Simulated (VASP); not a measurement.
# Cu in VASP: further runs, part 2 of 2

VASP 6.6.1.

## (4) Single point, PBE

This run uses another cell than the first one.

Input file INCAR:

```
SYSTEM = Cu
  ALGO = Normal
  DIPOL = 0.5 0.5 0.500
  EDIFF = 1E-6
  ENCUT = 520
  GGA = PE
  GGA_COMPAT = .False.
  IDIPOL = 3
  ISIF = 2
  ISMEAR = 0
  LASPH = .True.
  LCHARG = .True.
  LDIPOL = .True.
  LELF = .True.
  LREAL = .False.
  LVACPOTAV = .True.
  LVHAR = .True.
  LWAVE = .False.
  NBANDS = 60
  NELM = 120
  NELMDL = -8
  PREC = Accurate
  SIGMA = 0.1
```

Input file KPOINTS:

```
k-points
0
Gamma
  16 16 1
  0 0 0
```

Input file POSCAR:

```
Cu
1.0
    2.5950818870      0.0000000000      0.0000000000
    0.0000000000      2.5950818870      0.0000000000
    0.0000000000      0.0000000000     29.6800000000
Cu
9
Direct
    0.0000000000      0.0000000000      0.2612855971
    0.5000000000      0.5000000000      0.3195074783
    0.0000000000      0.0000000000      0.3799027316
    0.5000000000      0.5000000000      0.4399702001
    0.0000000000      0.0000000000      0.4999999948
    0.5000000000      0.5000000000      0.5600297906
    0.0000000000      0.0000000000      0.6200972640
    0.5000000000      0.5000000000      0.6804925297
    0.0000000000      0.0000000000      0.7387144139
```

Potentials or basis: VASP PAW PBE potentials, release 64 (Cu).

The run is started by

```sh
> cat potpaw_PBE.64/Cu/POTCAR > POTCAR
> mpirun -np 1 vasp_std > vasp.out
```

OUTCAR:

```text
SYSTEM = Cu
   EDIFF = 1E-6
   ENCUT = 520
   GGA = PE
   ISIF = 2
   ISMEAR = 0
   LASPH = .True.
   LREAL = .False.
   NELM = 120
   NELMDL = -8
   PREC = Accurate

 ion  position               nearest neighbor table
   1  0.000  0.000  0.261-   2 2.52   2 2.52   2 2.52   2 2.52
   2  0.500  0.500  0.320-   1 2.52   1 2.52   1 2.52   1 2.52   3 2.57   3 2.57   3 2.57   3 2.57

   3  0.000  0.000  0.380-   4 2.56   4 2.56   4 2.56   4 2.56   2 2.57   2 2.57   2 2.57   2 2.57

   4  0.500  0.500  0.440-   5 2.56   5 2.56   5 2.56   5 2.56   3 2.56   3 2.56   3 2.56   3 2.56
[... 5 lines left out ...]
   7  0.000  0.000  0.620-   6 2.56   6 2.56   6 2.56   6 2.56   8 2.57   8 2.57   8 2.57   8 2.57

   8  0.500  0.500  0.680-   9 2.52   9 2.52   9 2.52   9 2.52   7 2.57   7 2.57   7 2.57   7 2.57

   9  0.000  0.000  0.739-   8 2.52   8 2.52   8 2.52   8 2.52

  LATTYP: Found a simple tetragonal cell.
 ALAT       =     2.5950818870
 C/A-ratio  =    11.4370186732

  Lattice vectors:

 A1 = (   2.5950818870,   0.0000000000,   0.0000000000)
 A2 = (   0.0000000000,   2.5950818870,   0.0000000000)
 A3 = (   0.0000000000,   0.0000000000,  29.6800000000)

Analysis of symmetry for initial positions (statically):
=====================================================================
 Subroutine PRICEL returns:
 Original cell was already a primitive cell.

 Routine SETGRP: Setting up the symmetry group for a
 simple tetragonal supercell.

 Subroutine GETGRP returns: Found 16 space group operations
 (whereof 16 operations were pure point group operations)
 out of a pool of 16 trial point group operations.

The static configuration has the point symmetry D_4h.

Analysis of symmetry for dynamics (positions and initial velocities):
=====================================================================
 Subroutine PRICEL returns:
[... 152 lines left out ...]
   LEPSILON=     F    determine dielectric tensor
   LRPA    =     F    only Hartree local field effects (RPA)
 non-spin polarized calculation
 Gauss-broadening in eV      SIGMA  =   0.10
  energy-cutoff  :      520.00
  volume of cell :      199.88
 maximum number of plane-waves:      5436
 NGX is ok and might be reduce to    20

 dipolmoment           0.000000      0.000000     -0.000000 electrons x Angstroem

 number of electron      99.0000063 magnetization

 dipolmoment           0.000000      0.000000      0.000000 electrons x Angstroem

 Free energy of the ion-electron system (eV)
  ---------------------------------------------------
  ext. energy  EPLUGINS =         0.00000000
  ---------------------------------------------------
  free energy    TOTEN  =       -32.33215577 eV

  energy without entropy =      -32.31451363  energy(sigma->0) =      -32.32333470

 E-fermi :   1.9824     XC(G=0):  -7.4590

 val. band max:        1.9676239854   @ k =   0.2500   0.1875   0.0000
 cond. band min:       2.0145298800   @ k =   0.3125   0.1250   0.0000
 fundamental gap:      0.0469058946
 Fermi energy:         1.9823580799

 k-point     1 :       0.0000    0.0000    0.0000
  band No.  band energies     occupation
      1      -7.1266      2.00000
      2      -6.7245      2.00000
      3      -6.0800      2.00000
      4      -5.1988      2.00000
      5      -4.1838      2.00000
      6      -3.2893      2.00000
[... 1501 lines left out ...]
     59       7.4526      0.00000
     60       8.0334      0.00000

 [... further k-points ...]

------------------------ aborting loop because EDIFF is reached ----------------------------------------

  FORCE on cell =-STRESS in cart. coord.  units (eV):
  Direction    XX          YY          ZZ          XY          YZ          ZX
  --------------------------------------------------------------------------------------
  -------------------------------------------------------------------------------------
  Total       -1.4121943     -1.4121943      0.2856087      0.0000000      0.0000000      0.0000000
  in kB      -11.3198064    -11.3198064      2.2893702      0.0000000      0.0000000      0.0000000
  external PRESSURE =      -6.7834142 kB  Pullay stress =       0.0000000 kB

 VOLUME and BASIS-vectors are now :
 -----------------------------------------------------------------------------
  energy-cutoff  :      520.00
  volume of cell :      199.88
      direct lattice vectors                 reciprocal lattice vectors
     2.595081887  0.000000000  0.000000000     0.385344295  0.000000000  0.000000000
     0.000000000  2.595081887  0.000000000     0.000000000  0.385344295  0.000000000
     0.000000000  0.000000000 29.680000000     0.000000000  0.000000000  0.033692722

 POSITION                                       TOTAL-FORCE (eV/Angst)
 -----------------------------------------------------------------------------------
      0.00000      0.00000      7.75496        -0.000000     -0.000000     -0.027456
      1.29754      1.29754      9.48298        -0.000000     -0.000000      0.000164
      0.00000      0.00000     11.27551         0.000000     -0.000000     -0.002291
      1.29754      1.29754     13.05832         0.000000     -0.000000     -0.000506
      0.00000      0.00000     14.84000         0.000000     -0.000000      0.000000
      1.29754      1.29754     16.62168         0.000000     -0.000000      0.000506
      0.00000      0.00000     18.40449         0.000000     -0.000000      0.002291
      1.29754      1.29754     20.19702        -0.000000      0.000000     -0.000164
      0.00000      0.00000     21.92504         0.000000     -0.000000      0.027456
 -----------------------------------------------------------------------------------
    total drift:                               -0.000000     -0.000000      0.000013

  FREE ENERGIE OF THE ION-ELECTRON SYSTEM (eV)
  ---------------------------------------------------
  free  energy   TOTEN  =       -32.3321557739 eV

  energy  without entropy=      -32.3145136324  energy(sigma->0) =      -32.32333470

 vacuum level on the upper side and lower side of the slab         6.451         6.451
```

stdout:

```text
POSCAR found type information on POSCAR Cu
 POSCAR found :  1 types and       9 ions
 scaLAPACK will be used
 LDA part: xc-table for (Slater+PW92), standard interpolation
 POSCAR, INCAR and KPOINTS ok, starting setup
 FFT: planning ... GRIDC
 FFT: planning ... GRID_SOFT
 FFT: planning ... GRID
 WAVECAR not read
 entering main loop
 -----------------------------------------------------------------------------
|                                                                             |
|           W    W    AA    RRRRR   N    N  II  N    N   GGGG   !!!           |
|           W    W   A  A   R    R  NN   N  II  NN   N  G    G  !!!           |
|           W    W  A    A  R    R  N N  N  II  N N  N  G       !!!           |
|           W WW W  AAAAAA  RRRRR   N  N N  II  N  N N  G  GGG   !            |
|           WW  WW  A    A  R   R   N   NN  II  N   NN  G    G                |
|           W    W  A    A  R    R  N    N  II  N    N   GGGG   !!!           |
|                                                                             |
|     Did not find any points to average over, which means that no vacuum     |
|     field-free region was found. Please increase the size of  your cell     |
|     in the dimension of the dipole correction to obtain accurate            |
|     workfunction values.                                                    |
|                                                                             |
 -----------------------------------------------------------------------------
```

Wall time 32 min (1 thread of Intel Xeon 8259CL, shared host); peak memory 0.53 GiB.

Results:

| Quantity | Value |
| --- | --- |
| Free energy | -32.3322 eV |
| Largest force | 0.027 eV/Å |
| Band gap on the k mesh | zero (an odd number of electrons rules out a gap without spin polarisation) |

Forces on the atoms (eV/Å):
```
Cu   0.000  0.000 -0.027
Cu   0.000  0.000  0.000
Cu   0.000  0.000 -0.002
Cu   0.000  0.000 -0.001
Cu   0.000  0.000  0.000
Cu   0.000  0.000  0.001
Cu   0.000  0.000  0.002
Cu   0.000  0.000  0.000
Cu   0.000  0.000  0.027
```

## (5) Overview

```tsv
cell	gap on the mesh (eV)	largest force (eV/Å)
a = 2.510, b = 2.510, c = 29.200 Å, 9 atoms, atomic positions A	none	0.03
a = 2.645, b = 2.645, c = 29.960 Å, 9 atoms, atomic positions B	none	0.03
a = 2.595, b = 2.595, c = 29.680 Å, 9 atoms, atomic positions C	none	0.03
```

Alike in all rows: task single point; level PBE; potentials or basis VASP PAW PBE potentials, release 64 (Cu); no spin polarisation; k mesh 16 × 16 × 1; cutoff (eV) 520; smearing gaussian 0.1 eV.

Total energies depend on the potentials used, so only differences within one code and one set of settings carry meaning.

The gap in the log of VASP goes by the Fermi energy; the results here count the filled bands.